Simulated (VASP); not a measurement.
A run of VASP 6.6.1 is set up as follows.

POSCAR

```
SrO
1.0
    3.1028650697     -0.0808296351      0.0000000000
   -0.0808296351      3.1028650697      0.0000000000
    0.0000000000      0.0000000000      3.1028650697
Sr O
1 1
Direct
    0.0000000000      0.0000000000      0.0000000000
    0.5000000000      0.5000000000      0.5000000000
```

The input INCAR.step1:

```
SYSTEM = SrO
PREC = Accurate ; ENCUT = 520
EDIFF = 1E-5 ; ISMEAR = 0
SIGMA = 0.01 ; LREAL = .FALSE.
LASPH = .TRUE. ; NELM = 60
ALGO = Normal ; ISIF = 2
LWAVE = .TRUE. ; GGA = PE
NBANDS = 15
```

File INCAR.step2:

```
SYSTEM = SrO
PREC = Accurate ; ENCUT = 520
EDIFF = 1E-6 ; ISMEAR = 0
SIGMA = 0.01 ; LREAL = .FALSE.
LASPH = .TRUE. ; NELM = 60
ALGO = Normal ; ISIF = 2
LWAVE = .FALSE. ; LCHARG = .TRUE.
GGA = PE ; LHFCALC = .TRUE.
HFSCREEN = 0.2079 ; PRECFOCK = Normal
LELF = .TRUE. ; LVHAR = .TRUE.
ISTART = 1 ; NBANDS = 15
```

Contents of KPOINTS:

```
regular mesh
0
G
  6 6 6
  0 0 0
```

Potentials or basis: VASP PAW PBE potentials, release 64 (Sr_sv, O).

Launch:

```console
$ cat potpaw_PBE.64/Sr_sv/POTCAR potpaw_PBE.64/O/POTCAR > POTCAR
$ cp INCAR.step1 INCAR
$ mpirun -np 1 vasp_std > vasp.out
$ cp INCAR.step2 INCAR
$ mpirun -np 1 vasp_std > vasp.out
```

What does it give for the pressure?

0.8 GPa.

Estimate the band gap on the k mesh.

4.27 eV (least direct gap 4.35 eV).

Stress tensor (GPa, compression positive):
```
0.86 0.08 0.00
0.08 0.86 0.00
0.00 0.00 0.82
```

Caveat: the cell differs from its parent crystal (shear xy strain -5.2%); the structure was generated, so it needn't be the stable form of SrO; the PAW data sets were made with another functional, which shifts forces and pressure a little. A k mesh can miss the band edges.

The HSE06 single point behind this (2 atoms in its input) took 87 min on one MPI rank of Intel Xeon Platinum 8259CL (Skylake/Cascade Lake). The host was shared with other jobs, which can slow a run.
